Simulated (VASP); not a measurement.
# Ta (Fm-3m) in VASP: single point with PBEsol

Aim: the single point of Ta with PBEsol.

Everything below comes from runs of VASP 6.6.1. Logs are shortened: lines on timing, memory, paths and dates and some standing lists are left out, and cuts for length are marked.

### Step 1. The cell of the first run

The structure is cubic, space group Fm-3m (No. 225). Conventional cell: a = 4.176 Å, b = 4.176 Å, c = 4.176 Å, α = 90.00°, β = 90.00°, γ = 90.00°. Within 3.9 Å of Ta (site symmetry m-3m) lie 12 Ta at 2.95 Å.

This isn't the form of Ta at room conditions, which is bcc.

### Step 2. Single point, PBEsol

INCAR

```
SYSTEM = Ta
PREC = Accurate
ENCUT = 500
EDIFF = 1E-6
ISMEAR = 0
SIGMA = 0.1
LREAL = .False.
LASPH = .True.
NELM = 120
ALGO = Normal
ISIF = 2
LWAVE = .False.
LCHARG = .False.
GGA = PS
NBANDS = 12
GGA_COMPAT = .False.
```

KPOINTS

```
Automatic mesh
0
Gamma
  18 18 18
  0 0 0
```

POSCAR

```
Ta
1.0
    0.0000000000      2.0878328770      2.0878328770
    2.0878328770      0.0000000000      2.0878328770
    2.0878328770      2.0878328770      0.0000000000
Ta
1
Direct
    0.0000000000      0.0000000000      0.0000000000
```

Potentials or basis: VASP PAW PBE potentials, release 64 (Ta_pv).

Command:

```sh
$ cat potpaw_PBE.64/Ta_pv/POTCAR > POTCAR
$ mpirun -np 1 vasp_std > vasp.out
```

OUTCAR:

```text
SYSTEM = Ta
   PREC = Accurate
   ENCUT = 500
   EDIFF = 1E-6
   ISMEAR = 0
   LREAL = .False.
   LASPH = .True.
   NELM = 120
   ISIF = 2
   GGA = PS

 ion  position               nearest neighbor table
   1  0.000  0.000  0.000-

  LATTYP: Found a face centered cubic cell.
 ALAT       =     4.1756657540

  Lattice vectors:

 A1 = (   0.0000000000,   2.0878328770,   2.0878328770)
 A2 = (   2.0878328770,   0.0000000000,   2.0878328770)
 A3 = (   2.0878328770,   2.0878328770,   0.0000000000)

Analysis of symmetry for initial positions (statically):
=====================================================================
 Subroutine PRICEL returns:
 Original cell was already a primitive cell.

 Routine SETGRP: Setting up the symmetry group for a
 face centered cubic supercell.

 Subroutine GETGRP returns: Found 48 space group operations
 (whereof 48 operations were pure point group operations)
 out of a pool of 48 trial point group operations.

The static configuration has the point symmetry O_h .

Analysis of symmetry for dynamics (positions and initial velocities):
=====================================================================
 Subroutine PRICEL returns:
 Original cell was already a primitive cell.

 Routine SETGRP: Setting up the symmetry group for a
 face centered cubic supercell.

 Subroutine GETGRP returns: Found 48 space group operations
 (whereof 48 operations were pure point group operations)
 out of a pool of 48 trial point group operations.

The dynamic configuration has the point symmetry O_h .

 Subroutine INISYM returns: Found 48 space group operations
 (whereof 48 operations are pure point group operations),
 and found     1 'primitive' translations

----------------------------------------------------------------------------------------

                                     Primitive cell

  volume of cell :      18.2019

  direct lattice vectors                    reciprocal lattice vectors
     0.000000000  2.087832877  2.087832877    -0.239482770  0.239482770  0.239482770
     2.087832877  0.000000000  2.087832877     0.239482770 -0.239482770  0.239482770
     2.087832877  2.087832877  0.000000000     0.239482770  0.239482770 -0.239482770

  length of vectors
     2.952641571  2.952641571  2.952641571     0.414796325  0.414796325  0.414796325

  position of ions in fractional coordinates (direct lattice)
     0.000000000  0.000000000  0.000000000

  ion indices of the primitive-cell ions
   primitive index   ion index
                 1           1

----------------------------------------------------------------------------------------

 KPOINTS: Automatic mesh

Automatic generation of k-mesh.
 Grid dimensions read from file:
 generate k-points for:   18   18   18

 Generating k-lattice:

  Cartesian coordinates                     Fractional coordinates (reciprocal lattice)
    -0.013304598  0.013304598  0.013304598     0.055555556  0.000000000  0.000000000
     0.013304598 -0.013304598  0.013304598     0.000000000  0.055555556  0.000000000
     0.013304598  0.013304598 -0.013304598     0.000000000  0.000000000  0.055555556

  Length of vectors
     0.023044240  0.023044240  0.023044240

  Shift w.r.t. Gamma in fractional coordinates (k-lattice)
     0.000000000  0.000000000  0.000000000

 Subroutine IBZKPT returns following result:
 ===========================================

 Found    195 irreducible k-points:

 Following reciprocal coordinates:
            Coordinates               Weight
  0.000000  0.000000  0.000000      1.000000
  0.055556  0.000000  0.000000      8.000000
  0.111111  0.000000  0.000000      8.000000
  0.166667  0.000000  0.000000      8.000000
  0.222222  0.000000  0.000000      8.000000
  0.277778  0.000000  0.000000      8.000000
[... 16 lines left out ...]
 -0.277778  0.055556  0.000000     24.000000
 -0.222222  0.055556  0.000000     24.000000
 [... further k-points ...]
   k-points           NKPTS =    195   k-points in BZ     NKDIM =    195   number of bands    NBANDS=     12
   number of dos      NEDOS =    301   number of ions     NIONS =      1
   total plane-waves  NPLWV =  13824
   dimension x,y,z NGX =    24 NGY =   24 NGZ =   24
   dimension x,y,z NGXF=    48 NGYF=   48 NGZF=   48
   ions per type =               1
   NGX,Y,Z   is equivalent  to a cutoff of  13.51, 13.51, 13.51 a.u.
   NGXF,Y,Z  is equivalent  to a cutoff of  27.03, 27.03, 27.03 a.u.
 SYSTEM =  Ta
   PREC   = accura    normal or accurate (medium, high low for compatibility)
   ISTART =      0    job   : 0-new  1-cont  2-samecut
   ICHARG =      2    charge: 1-file 2-atom 10-const
   ISPIN  =      1    spin polarized calculation?
   LNONCOLLINEAR =      F non collinear calculations
   LSORBIT =      F    spin-orbit coupling
   LASPH  =      T    aspherical Exc in radial PAW
   ENCUT  =  500.0 eV  36.75 Ry    6.06 a.u.   5.38  5.38  5.38*2*pi/ulx,y,z
   NELM   =    120;   NELMIN=  2; NELMDL= -5     # of ELM steps
   EDIFF  = 0.1E-05   stopping-criterion for ELM
   LREAL  =      F    real-space projection
   EDIFFG = 0.1E-04   stopping-criterion for IOM
   NSW    =      0    number of steps for IOM
   IBRION =     -1    ionic relax: 0-MD 1-quasi-New 2-CG
   NFREE  =      0    steps in history (QN), initial steepest desc. (CG)
   ISIF   =      2    stress and relaxation
   ISYM   =      2    0-nonsym 1-usesym 2-fastsym
   POTIM  = 0.5000    time-step for ionic-motion
   TEBEG  =    0.0;   TEEND  =   0.0 temperature during run
   PSTRESS=    0.0 pullay stress
   NELECT =      11.0000    total number of electrons
   NUPDOWN=      -1.0000    fix difference up-down
   EMIN   =  10.00;   EMAX   =-10.00  energy-range for DOS
   EFERMI =   0.00;   METHOD = LEGACY
   ISMEAR =     0;   SIGMA  =   0.10  broadening in eV -4-tet -1-fermi 0-gaus
   EFERMI_NEDOS =   21; number of points for ismear=-14 and -15
   IALGO  =     38    algorithm
   IMIX   =      4    mixing-type and parameters
     AMIX     =   0.40;   BMIX     =  1.00
     AMIX_MAG =   1.60;   BMIX_MAG =  1.00
  volume/ion in A,a.u.               =      18.20       122.83
  Fermi-wavevector in a.u.,A,eV,Ry     =   1.384097  2.615565 26.065030  1.915726
  Thomas-Fermi vector in A             =   2.508634
   LORBIT       =      0    0 simple, 1 ext, 2 COOP (PROOUT), +10 PAW based schemes
   GGA     = PS    functional components
   LHFCALC =     F    Hartree Fock is set to
   AEXX    =    0.0000 exact exchange contribution
   IVDW    =     0    specifies the selected vdW correction
   LEPSILON=     F    determine dielectric tensor
   LRPA    =     F    only Hartree local field effects (RPA)
 non-spin polarized calculation
 Gauss-broadening in eV      SIGMA  =   0.10
  energy-cutoff  :      500.00
  volume of cell :       18.20
 maximum number of plane-waves:       483
 NGX is ok and might be reduce to    24

 number of electron      11.0000001 magnetization

 Free energy of the ion-electron system (eV)
  ---------------------------------------------------
  ext. energy  EPLUGINS =         0.00000000
  ---------------------------------------------------
  free energy    TOTEN  =       -12.28833788 eV

  energy without entropy =      -12.28138715  energy(sigma->0) =      -12.28486252

 E-fermi :   5.6220     XC(G=0): -12.6772

 val. band max:        5.6132346682   @ k =  -0.3889   0.1667   0.0000
 cond. band min:       5.6283759147   @ k =  -0.3889   0.3889   0.1111
 fundamental gap:      0.0151412464
 Fermi energy:         5.6219902755

 k-point     1 :       0.0000    0.0000    0.0000
  band No.  band energies     occupation
      1     -27.8471      2.00000
      2     -27.8471      2.00000
      3     -27.8471      2.00000
      4      -2.6540      2.00000
      5       6.0414      0.00000
      6       6.0414      0.00000
      7       6.0414      0.00000
      8       9.1592      0.00000
      9       9.1592      0.00000
     10      18.2223      0.00000
     11      19.8203      0.00000
     12      23.1843      0.00000

 k-point     2 :       0.0556    0.0000    0.0000
  band No.  band energies     occupation
      1     -27.8841      2.00000
      2     -27.8517      2.00000
      3     -27.8517      2.00000
      4      -2.5245      2.00000
      5       5.9283      0.00001
      6       6.1036      0.00000
      7       6.1036      0.00000
      8       9.0963      0.00000
      9       9.0963      0.00000
     10      18.4955      0.00000
     11      19.8199      0.00000
     12      22.5145      0.00000

 k-point     3 :       0.1111    0.0000    0.0000
  band No.  band energies     occupation
      1     -27.9895      2.00000
      2     -27.8650      2.00000
      3     -27.8650      2.00000
      4      -2.1494      2.00000
      5       5.6353      0.85115
      6       6.2656      0.00000
      7       6.2656      0.00000
      8       8.9533      0.00000
      9       8.9533      0.00000
     10      19.2201      0.00000
     11      19.8181      0.00000
     12      21.3573      0.00000

 k-point     4 :       0.1667    0.0000    0.0000
  band No.  band energies     occupation
      1     -28.1479      2.00000
      2     -27.8852      2.00000
      3     -27.8852      2.00000
      4      -1.5709      2.00000
      5       5.2730      2.00000
      6       6.4424      0.00000
      7       6.4424      0.00000
      8       8.8650      0.00000
      9       8.8650      0.00000
     10      19.5921      0.00000
     11      19.8291      0.00000
     12      20.9145      0.00000

 k-point     5 :       0.2222    0.0000    0.0000
  band No.  band energies     occupation
      1     -28.3374      2.00000
      2     -27.9100      2.00000
      3     -27.9100      2.00000
      4      -0.8672      2.00000
      5       4.9736      2.00000
      6       6.4978      0.00000
      7       6.4978      0.00000
      8       9.0141      0.00000
      9       9.0141      0.00000
     10      18.7473      0.00000
     11      19.8235      0.00000
     12      21.8778      0.00000
[... 228 lines left out ...]
      1     -28.8843      2.00000
      2     -28.0197      2.00000
      3     -27.9818      2.00000
      4       0.8790      2.00000
      5       5.5734      1.50832
      6       5.9173      0.00003
      7       5.9996      0.00000
      8      10.7184      0.00000
      9      11.5448      0.00000
     10      16.5163      0.00000
     11      19.0125      0.00000
     12      19.8414      0.00000

 k-point    22 :      -0.3333    0.0556    0.0000
  band No.  band energies     occupation
      1     -28.7598      2.00000
      2     -28.0056      2.00000
      3     -27.9594      2.00000
      4       0.6350      2.00000
      5       5.1336      2.00000
      6       5.9938      0.00000
      7       6.1768      0.00000
      8       9.9456      0.00000
      9      10.9491      0.00000
     10      17.1295      0.00000
     11      19.8037      0.00000
     12      20.4490      0.00000

 k-point    23 :      -0.2778    0.0556    0.0000
  band No.  band energies     occupation
      1     -28.5947      2.00000
      2     -27.9839      2.00000
      3     -27.9333      2.00000
      4       0.1548      2.00000
      5       4.8211      2.00000
      6       6.2177      0.00000
      7       6.4000      0.00000
      8       9.1962      0.00000
      9      10.2613      0.00000
     10      17.8396      0.00000
     11      19.8199      0.00000
     12      21.9157      0.00000

 k-point    24 :      -0.2222    0.0556    0.0000
  band No.  band energies     occupation
      1     -28.4069      2.00000
      2     -27.9569      2.00000
      3     -27.9065      2.00000
      4      -0.5195      2.00000
      5       4.8282      2.00000
      6       6.4135      0.00000
      7       6.5807      0.00000
      8       8.6359      0.00000
      9       9.6632      0.00000
     10      18.6727      0.00000
     11      19.8239      0.00000
     12      22.2325      0.00000

 [... further k-points ...]
[... 5 lines left out ...]
  --------------------------------------------------------------------------------------
  -------------------------------------------------------------------------------------
  Total        0.0114615      0.0114615      0.0114615      0.0000000      0.0000000      0.0000000
  in kB        1.0088702      1.0088702      1.0088702      0.0000000      0.0000000      0.0000000
  external PRESSURE =       1.0088702 kB  Pullay stress =       0.0000000 kB

 VOLUME and BASIS-vectors are now :
 -----------------------------------------------------------------------------
  energy-cutoff  :      500.00
  volume of cell :       18.20
      direct lattice vectors                 reciprocal lattice vectors
     0.000000000  2.087832877  2.087832877    -0.239482770  0.239482770  0.239482770
     2.087832877  0.000000000  2.087832877     0.239482770 -0.239482770  0.239482770
     2.087832877  2.087832877  0.000000000     0.239482770  0.239482770 -0.239482770

 POSITION                                       TOTAL-FORCE (eV/Angst)
 -----------------------------------------------------------------------------------
      0.00000      0.00000      0.00000        -0.000000      0.000000     -0.000000
 -----------------------------------------------------------------------------------
    total drift:                               -0.000000      0.000000     -0.000000

  FREE ENERGIE OF THE ION-ELECTRON SYSTEM (eV)
  ---------------------------------------------------
  free  energy   TOTEN  =       -12.2883378837 eV

  energy  without entropy=      -12.2813871517  energy(sigma->0) =      -12.28486252
```

It took 20 s on 1 thread of Intel Xeon 8481C, shared host; peak memory 0.17 GiB.

Results:

| Property | Result |
| --- | --- |
| Free energy | -12.2883 eV |
| Pressure | 0.1 GPa |
| Band gap on the k mesh | zero (an odd number of electrons rules out a gap without spin polarisation) |

Caveat: the PAW data sets were made with another functional, which shifts forces and pressure a little; spin-orbit coupling is left out, which moves the levels of the heavy elements.
